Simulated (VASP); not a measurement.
**CdInS2: relaxation of cell and atoms with PBE**

CdInS2:

```
CELL_PARAMETERS angstrom
3.86950 0.00000 0.00000
-1.93475 3.35108 0.00000
0.00000 0.00000 6.81053
ATOMIC_POSITIONS crystal
Cd 0.00000 0.00000 0.00000
In 0.00000 0.00000 0.50000
S 0.66667 0.33333 0.75505
S 0.33333 0.66667 0.24495
```

```json
{
  "Program": "VASP 6.6.1",
  "Task": "relaxation of cell and atoms",
  "Functional": "PBE",
  "Potentials or basis": "VASP PAW PBE potentials, release 64 (Cd, In_d, S)",
  "Cutoff": "600 eV",
  "k mesh": "6 × 6 × 3",
  "Occupations": "methfessel-paxton, width 0.1 eV",
  "Spin": "no spin polarisation",
  "Target pressure": "-2 GPa",
  "Dipole correction": "no",
  "Further INCAR settings": "ALGO = Normal; EDIFF = 1e-07; IBRION = 2; EDIFFG = -0.01; NSW = 80; ISIF = 3"
}
```

The relaxed volume is 23.03 Å³/atom, the relaxed cell is a = 3.936 Å, b = 3.936 Å, c = 6.865 Å, α = 90.00°, β = 90.00°, γ = 120.00° and the space group after relaxing (to 0.1 Å) is P-3m1 (No. 164). The energy change on relaxing (the run minimises the enthalpy) is +4.5 meV/atom. The ionic steps are 7, the pressure after relaxing is -2.0 GPa and the band gap on the k mesh is zero (an odd number of electrons rules out a gap without spin polarisation).

The path:
```
step  energy change (eV)  largest force (eV/Å)  pressure (GPa)  volume (Å³)
   1              0.0000                0.1296            0.22        88.31
   2              0.0247                0.1143           -2.24        92.28
   3              0.0203                0.1152           -2.05        91.94
   4              0.0192                0.0946           -2.04        92.01
   5              0.0192                0.0493           -2.01        92.15
   6              0.0185                0.0252           -2.01        92.14
   7              0.0181                0.0001           -2.01        92.12
```

Final structure:
```
Cd In S
1.0
     3.93642    0.00000    0.00000
    -1.96821    3.40904    0.00000
     0.00000    0.00000    6.86474
Cd In S
1 1 2
Direct
  0.00000 0.00000 0.00000
  0.00000 0.00000 0.50000
  0.66667 0.33333 0.76013
  0.33333 0.66667 0.23987
```

Levels at points of the mesh, in eV from the Fermi level:
```
           k point  band 17  band 18  band 19  band 20  band 21  band 22
(0.00, 0.00, 0.00)    -1.81    -1.35    -1.35     1.97     4.28     4.97
(0.50, 0.00, 0.00)    -2.96    -1.47     0.01     2.01     2.04     3.97
```

Wall time 2.7 min on 1 thread of Intel Xeon 8481C, with other jobs on the host, peak memory 0.26 GiB.

Caveat: the cell is relaxed towards a set pressure, so the run minimises the enthalpy, not the energy; spin-orbit coupling is left out, which moves the levels of the heavy elements; an odd number of electrons without spin polarisation forces a metal; a magnetic or distorted state may lie lower.
